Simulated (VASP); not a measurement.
# GaSb (F-43m) in VASP: single point with PBE

Aim: the single point of GaSb with PBE.

Everything below comes from runs of VASP 6.6.1. Logs are shortened: lines on timing, memory, paths and dates and some standing lists are left out, and cuts for length are marked.

## Step 1: The cell of the first run

Symmetry: F-43m, No. 216, cubic system. Conventional cell: a = 6.214 Å, b = 6.214 Å, c = 6.214 Å, α = 90.00°, β = 90.00°, γ = 90.00°. Ga (site symmetry -43m) has 4 Sb at 2.69 Å within 3.5 Å. Within 3.5 Å of Sb (site symmetry -43m) lie 4 Ga at 2.69 Å.

## Step 2: Single point, PBE

File POSCAR:

```
GaSb
1.0
    0.0000000000      3.1070294876      3.1070294876
    3.1070294876      0.0000000000      3.1070294876
    3.1070294876      3.1070294876      0.0000000000
Ga Sb
1 1
Direct
    0.0000000000      0.0000000000      0.0000000000
    0.2500000000      0.2500000000      0.2500000000
```

File INCAR.step1:

```
PREC = Accurate ; ENCUT = 400
EDIFF = 1E-6 ; ISMEAR = 0
SIGMA = 0.1 ; LREAL = False
LASPH = True ; NELM = 120
ALGO = Normal ; ISIF = 2
LWAVE = False ; LCHARG = True
GGA = PE ; NBANDS = 16
GGA_COMPAT = False ; NEDOS = 2001
LORBIT = 11
```

File KPOINTS.step1:

```
Automatic mesh
0
Gamma
  12 12 12
```

File INCAR.step2:

```
PREC = Accurate ; ENCUT = 400
EDIFF = 1E-6 ; ISMEAR = -5
SIGMA = 0.1 ; LREAL = False
LASPH = True ; NELM = 120
ALGO = Normal ; ISIF = 2
LWAVE = False ; LCHARG = False
GGA = PE ; LORBIT = 11
NBANDS = 16 ; NEDOS = 2001
ICHARG = 11 ; GGA_COMPAT = False
```

File KPOINTS.step2:

```
Automatic mesh
0
Gamma
  18 18 18
```

Potentials or basis: VASP PAW PBE potentials, release 64 (Ga_d, Sb).

Command:

```
$ cat potpaw_PBE.64/Ga_d/POTCAR potpaw_PBE.64/Sb/POTCAR > POTCAR
$ cp INCAR.step1 INCAR
$ cp KPOINTS.step1 KPOINTS
$ mpirun -np 1 vasp_std > vasp.out
$ cp INCAR.step2 INCAR
$ cp KPOINTS.step2 KPOINTS
$ mpirun -np 1 vasp_std > vasp.out
```

OUTCAR:

```text
PREC = Accurate
   ENCUT = 400
   EDIFF = 1E-6
   ISMEAR = -5
   LREAL = False
   LASPH = True
   NELM = 120
   ISIF = 2
   GGA = PE
   LORBIT = 11
   ICHARG = 11

 ion  position               nearest neighbor table
   1  0.000  0.000  0.000-   2 2.69   2 2.69   2 2.69   2 2.69
   2  0.250  0.250  0.250-   1 2.69   1 2.69   1 2.69   1 2.69

  LATTYP: Found a face centered cubic cell.
 ALAT       =     6.2140589752

  Lattice vectors:

 A1 = (   0.0000000000,   3.1070294876,   3.1070294876)
 A2 = (   3.1070294876,   0.0000000000,   3.1070294876)
 A3 = (   3.1070294876,   3.1070294876,   0.0000000000)

Analysis of symmetry for initial positions (statically):
=====================================================================
 Subroutine PRICEL returns:
 Original cell was already a primitive cell.

 Routine SETGRP: Setting up the symmetry group for a
 face centered cubic supercell.

 Subroutine GETGRP returns: Found 24 space group operations
 (whereof 24 operations were pure point group operations)
 out of a pool of 48 trial point group operations.

The static configuration has the point symmetry T_d .

Analysis of symmetry for dynamics (positions and initial velocities):
=====================================================================
 Subroutine PRICEL returns:
 Original cell was already a primitive cell.

 Routine SETGRP: Setting up the symmetry group for a
 face centered cubic supercell.

 Subroutine GETGRP returns: Found 24 space group operations
 (whereof 24 operations were pure point group operations)
 out of a pool of 48 trial point group operations.

The dynamic configuration has the point symmetry T_d .

 Subroutine INISYM returns: Found 24 space group operations
 (whereof 24 operations are pure point group operations),
 and found     1 'primitive' translations

----------------------------------------------------------------------------------------

                                     Primitive cell

  volume of cell :      59.9882

  direct lattice vectors                    reciprocal lattice vectors
     0.000000000  3.107029488  3.107029488    -0.160925412  0.160925412  0.160925412
     3.107029488  0.000000000  3.107029488     0.160925412 -0.160925412  0.160925412
     3.107029488  3.107029488  0.000000000     0.160925412  0.160925412 -0.160925412

  length of vectors
     4.394003240  4.394003240  4.394003240     0.278730990  0.278730990  0.278730990

  position of ions in fractional coordinates (direct lattice)
     0.000000000  0.000000000  0.000000000
     0.250000000  0.250000000  0.250000000

  ion indices of the primitive-cell ions
   primitive index   ion index
                 1           1
                 2           2

----------------------------------------------------------------------------------------

 KPOINTS: Automatic mesh

Automatic generation of k-mesh.
 Grid dimensions read from file:
 generate k-points for:   18   18   18

 Generating k-lattice:

  Cartesian coordinates                     Fractional coordinates (reciprocal lattice)
    -0.008940301  0.008940301  0.008940301     0.055555556  0.000000000  0.000000000
     0.008940301 -0.008940301  0.008940301     0.000000000  0.055555556  0.000000000
     0.008940301  0.008940301 -0.008940301     0.000000000  0.000000000  0.055555556

  Length of vectors
     0.015485055  0.015485055  0.015485055

  Shift w.r.t. Gamma in fractional coordinates (k-lattice)
     0.000000000  0.000000000  0.000000000

 TETIRR: Found    806 inequivalent tetrahedra from    34992

 Subroutine IBZKPT returns following result:
 ===========================================

 Found    195 irreducible k-points:

 Following reciprocal coordinates:
            Coordinates               Weight
  0.000000  0.000000  0.000000      1.000000
  0.055556  0.000000  0.000000      8.000000
  0.111111  0.000000  0.000000      8.000000
  0.166667  0.000000  0.000000      8.000000
  0.222222  0.000000  0.000000      8.000000
  0.277778  0.000000  0.000000      8.000000
[... 16 lines left out ...]
 -0.277778  0.055556  0.000000     24.000000
 -0.222222  0.055556  0.000000     24.000000
 [... further k-points ...]
   k-points           NKPTS =    195   k-points in BZ     NKDIM =    195   number of bands    NBANDS=     16
   number of dos      NEDOS =   2001   number of ions     NIONS =      2
   total plane-waves  NPLWV =  27000
   dimension x,y,z NGX =    30 NGY =   30 NGZ =   30
   dimension x,y,z NGXF=    60 NGYF=   60 NGZF=   60
   ions per type =               1   1
   NGX,Y,Z   is equivalent  to a cutoff of  11.35, 11.35, 11.35 a.u.
   NGXF,Y,Z  is equivalent  to a cutoff of  22.70, 22.70, 22.70 a.u.
 SYSTEM =  unknown system
   PREC   = accura    normal or accurate (medium, high low for compatibility)
   ISTART =      0    job   : 0-new  1-cont  2-samecut
   ICHARG =     11    charge: 1-file 2-atom 10-const
   ISPIN  =      1    spin polarized calculation?
   LNONCOLLINEAR =      F non collinear calculations
   LSORBIT =      F    spin-orbit coupling
   LASPH  =      T    aspherical Exc in radial PAW
   ENCUT  =  400.0 eV  29.40 Ry    5.42 a.u.   7.17  7.17  7.17*2*pi/ulx,y,z
   NELM   =    120;   NELMIN=  2; NELMDL=  0     # of ELM steps
   EDIFF  = 0.1E-05   stopping-criterion for ELM
   LREAL  =      F    real-space projection
[... 7 lines left out ...]
   TEBEG  =    0.0;   TEEND  =   0.0 temperature during run
   PSTRESS=    0.0 pullay stress
   NELECT =      18.0000    total number of electrons
   NUPDOWN=      -1.0000    fix difference up-down
   EMIN   =  10.00;   EMAX   =-10.00  energy-range for DOS
   EFERMI =   0.00;   METHOD = LEGACY
   ISMEAR =    -5;   SIGMA  =   0.10  broadening in eV -4-tet -1-fermi 0-gaus
   EFERMI_NEDOS =   21; number of points for ismear=-14 and -15
   IALGO  =     38    algorithm
   IMIX   =      4    mixing-type and parameters
     AMIX     =   0.40;   BMIX     =  1.00
     AMIX_MAG =   1.60;   BMIX_MAG =  1.00
  volume/ion in A,a.u.               =      29.99       202.41
  Fermi-wavevector in a.u.,A,eV,Ry     =   1.095999  2.071138 16.343516  1.201215
  Thomas-Fermi vector in A             =   2.232333
   LORBIT       =     11    0 simple, 1 ext, 2 COOP (PROOUT), +10 PAW based schemes
   GGA     = PE    functional components
   LHFCALC =     F    Hartree Fock is set to
   AEXX    =    0.0000 exact exchange contribution
   IVDW    =     0    specifies the selected vdW correction
   LEPSILON=     F    determine dielectric tensor
   LRPA    =     F    only Hartree local field effects (RPA)
 non-spin polarized calculation
 Fermi weights with tetrahedron method with Bloechl corrections
  energy-cutoff  :      400.00
  volume of cell :       59.99
 maximum number of plane-waves:      1113
 NGX is ok and might be reduce to    30

 number of electron      18.0000017 magnetization

 Free energy of the ion-electron system (eV)
  ---------------------------------------------------
  ext. energy  EPLUGINS =         0.00000000
  ---------------------------------------------------
  free energy    TOTEN  =        -7.37178009 eV

  energy without entropy =       -7.37178009  energy(sigma->0) =       -7.37178009

 E-fermi :   4.4041     XC(G=0):  -8.8868

 val. band max:        4.4035159245   @ k =   0.0000   0.0000   0.0000
 cond. band min:       4.4035162518   @ k =   0.0000   0.0000   0.0000
 fundamental gap:      0.0000003273
 Fermi energy:         4.4040611189

 k-point     1 :       0.0000    0.0000    0.0000
  band No.  band energies     occupation
      1     -10.5430      2.00000
      2     -10.5430      2.00000
      3     -10.5430      2.00000
      4     -10.4993      2.00000
      5     -10.4993      2.00000
      6      -6.7584      2.00000
[... 8 lines left out ...]
     15      12.9066      0.00000
     16      12.9067      0.00000

 k-point     2 :       0.0556    0.0000    0.0000
  band No.  band energies     occupation
      1     -10.5438      2.00000
      2     -10.5428      2.00000
      3     -10.5428      2.00000
      4     -10.4994      2.00000
      5     -10.4994      2.00000
      6      -6.7283      2.00000
[... 8 lines left out ...]
     15      12.6334      0.00000
     16      12.6334      0.00000

 k-point     3 :       0.1111    0.0000    0.0000
  band No.  band energies     occupation
      1     -10.5457      2.00000
      2     -10.5418      2.00000
      3     -10.5418      2.00000
      4     -10.4995      2.00000
      5     -10.4995      2.00000
      6      -6.6390      2.00000
[... 8 lines left out ...]
     15      12.2448      0.00000
     16      12.2448      0.00000

 k-point     4 :       0.1667    0.0000    0.0000
  band No.  band energies     occupation
      1     -10.5488      2.00000
      2     -10.5405      2.00000
      3     -10.5405      2.00000
      4     -10.4996      2.00000
      5     -10.4996      2.00000
      6      -6.4929      2.00000
[... 8 lines left out ...]
     15      11.9771      0.00000
     16      11.9771      0.00000

 k-point     5 :       0.2222    0.0000    0.0000
  band No.  band energies     occupation
      1     -10.5525      2.00000
      2     -10.5390      2.00000
      3     -10.5390      2.00000
      4     -10.4997      2.00000
      5     -10.4997      2.00000
      6      -6.2954      2.00000
[... 8 lines left out ...]
     15      11.9013      0.00000
     16      11.9013      0.00000

 k-point     6 :       0.2778    0.0000    0.0000
  band No.  band energies     occupation
      1     -10.5564      2.00000
      2     -10.5373      2.00000
      3     -10.5373      2.00000
      4     -10.4998      2.00000
      5     -10.4998      2.00000
      6      -6.0558      2.00000
[... 8 lines left out ...]
     15      12.0557      0.00000
     16      12.0557      0.00000

 k-point     7 :       0.3333    0.0000    0.0000
  band No.  band energies     occupation
      1     -10.5601      2.00000
      2     -10.5359      2.00000
      3     -10.5359      2.00000
      4     -10.4996      2.00000
      5     -10.4996      2.00000
      6      -5.7911      2.00000
[... 8 lines left out ...]
     15      12.4377      0.00000
     16      12.4377      0.00000

 k-point     8 :       0.3889    0.0000    0.0000
  band No.  band energies     occupation
      1     -10.5632      2.00000
      2     -10.5349      2.00000
      3     -10.5349      2.00000
      4     -10.4995      2.00000
      5     -10.4995      2.00000
      6      -5.5319      2.00000
[... 8 lines left out ...]
     15      13.0036      0.00000
     16      13.0036      0.00000

 k-point     9 :       0.4444    0.0000    0.0000
  band No.  band energies     occupation
      1     -10.5650      2.00000
      2     -10.5342      2.00000
      3     -10.5342      2.00000
      4     -10.4993      2.00000
      5     -10.4993      2.00000
      6      -5.3299      2.00000
[... 8 lines left out ...]
     15      13.6749      0.00000
     16      13.6749      0.00000
[... 172 lines left out ...]
 k-point    19 :       0.5000    0.0556    0.0000
  band No.  band energies     occupation
      1     -10.5660      2.00000
      2     -10.5338      2.00000
      3     -10.5336      2.00000
      4     -10.4995      2.00000
      5     -10.4992      2.00000
      6      -5.2368      2.00000
[... 8 lines left out ...]
     15      13.8488      0.00000
     16      14.1382      0.00000

 k-point    20 :      -0.4444    0.0556    0.0000
  band No.  band energies     occupation
      1     -10.5658      2.00000
      2     -10.5338      2.00000
      3     -10.5337      2.00000
      4     -10.4994      2.00000
      5     -10.4994      2.00000
      6      -5.2636      2.00000
[... 8 lines left out ...]
     15      13.5226      0.00000
     16      13.9480      0.00000

 k-point    21 :      -0.3889    0.0556    0.0000
  band No.  band energies     occupation
      1     -10.5643      2.00000
      2     -10.5344      2.00000
      3     -10.5341      2.00000
      4     -10.4997      2.00000
      5     -10.4993      2.00000
      6      -5.4314      2.00000
[... 8 lines left out ...]
     15      12.8048      0.00000
     16      13.9051      0.00000

 k-point    22 :      -0.3333    0.0556    0.0000
  band No.  band energies     occupation
      1     -10.5616      2.00000
      2     -10.5355      2.00000
      3     -10.5349      2.00000
      4     -10.5000      2.00000
      5     -10.4993      2.00000
      6      -5.6778      2.00000
[... 8 lines left out ...]
     15      12.1975      0.00000
     16      13.2703      0.00000

 k-point    23 :      -0.2778    0.0556    0.0000
  band No.  band energies     occupation
      1     -10.5582      2.00000
      2     -10.5369      2.00000
      3     -10.5361      2.00000
      4     -10.5002      2.00000
      5     -10.4993      2.00000
      6      -5.9443      2.00000
[... 8 lines left out ...]
     15      11.7677      0.00000
     16      12.7605      0.00000

 k-point    24 :      -0.2222    0.0556    0.0000
  band No.  band energies     occupation
      1     -10.5544      2.00000
      2     -10.5385      2.00000
      3     -10.5376      2.00000
      4     -10.5003      2.00000
      5     -10.4994      2.00000
      6      -6.1941      2.00000
[... 8 lines left out ...]
     15      11.6687      0.00000
     16      12.4367      0.00000

 [... further k-points ...]

------------------------ aborting loop because EDIFF is reached ----------------------------------------

  FORCE on cell =-STRESS in cart. coord.  units (eV):
  Direction    XX          YY          ZZ          XY          YZ          ZX
  --------------------------------------------------------------------------------------
  -------------------------------------------------------------------------------------
  Total       -0.0707772     -0.0707772     -0.0707772      0.0000000      0.0000000      0.0000000
  in kB       -1.8903314     -1.8903314     -1.8903314      0.0000000      0.0000000      0.0000000
  external PRESSURE =      -1.8903314 kB  Pullay stress =       0.0000000 kB

 VOLUME and BASIS-vectors are now :
 -----------------------------------------------------------------------------
  energy-cutoff  :      400.00
  volume of cell :       59.99
      direct lattice vectors                 reciprocal lattice vectors
     0.000000000  3.107029488  3.107029488    -0.160925412  0.160925412  0.160925412
     3.107029488  0.000000000  3.107029488     0.160925412 -0.160925412  0.160925412
     3.107029488  3.107029488  0.000000000     0.160925412  0.160925412 -0.160925412

 POSITION                                       TOTAL-FORCE (eV/Angst)
 -----------------------------------------------------------------------------------
      0.00000      0.00000      0.00000         0.000000      0.000000      0.000000
      1.55351      1.55351      1.55351        -0.000000     -0.000000     -0.000000
 -----------------------------------------------------------------------------------
    total drift:                               -0.000000     -0.000000     -0.000000

  FREE ENERGIE OF THE ION-ELECTRON SYSTEM (eV)
  ---------------------------------------------------
  free  energy   TOTEN  =        -7.3717800910 eV

  energy  without entropy=       -7.3717800910  energy(sigma->0) =       -7.37178009

 total charge

# of ion       s       p       d       tot
------------------------------------------
    1        0.913   0.722   9.957  11.592
    2        1.135   1.311   0.025   2.470
--------------------------------------------------
tot          2.047   2.033   9.982  14.062
```

Run time: 2 min. Hardware: 1 thread of Intel Xeon 8481C, shared host; peak memory 0.26 GiB.

Results:

| Property | Result |
| --- | --- |
| Valence electrons inside the program's atomic spheres | Ga 11.59; Sb 2.47 |

Levels at points of the mesh, in eV from the Fermi level:
```
           k point  band 5  band 6  band 7  band 8  band 9  band 10  band 11  band 12  band 13  band 14
(0.00, 0.00, 0.00)  -14.90  -11.16   -0.29    0.00    0.00     0.00     2.79     2.79     2.79     5.76
(0.50, 0.00, 0.00)  -14.90   -9.66   -6.14   -1.08   -1.08     0.31     3.74     3.74     6.49     9.06
(0.50, 0.50, 0.00)  -14.90   -8.89   -6.61   -2.42   -2.42     0.95     1.34     8.38     8.38     9.67
```

Caveat: spin-orbit coupling is left out, which moves the levels of the heavy elements.
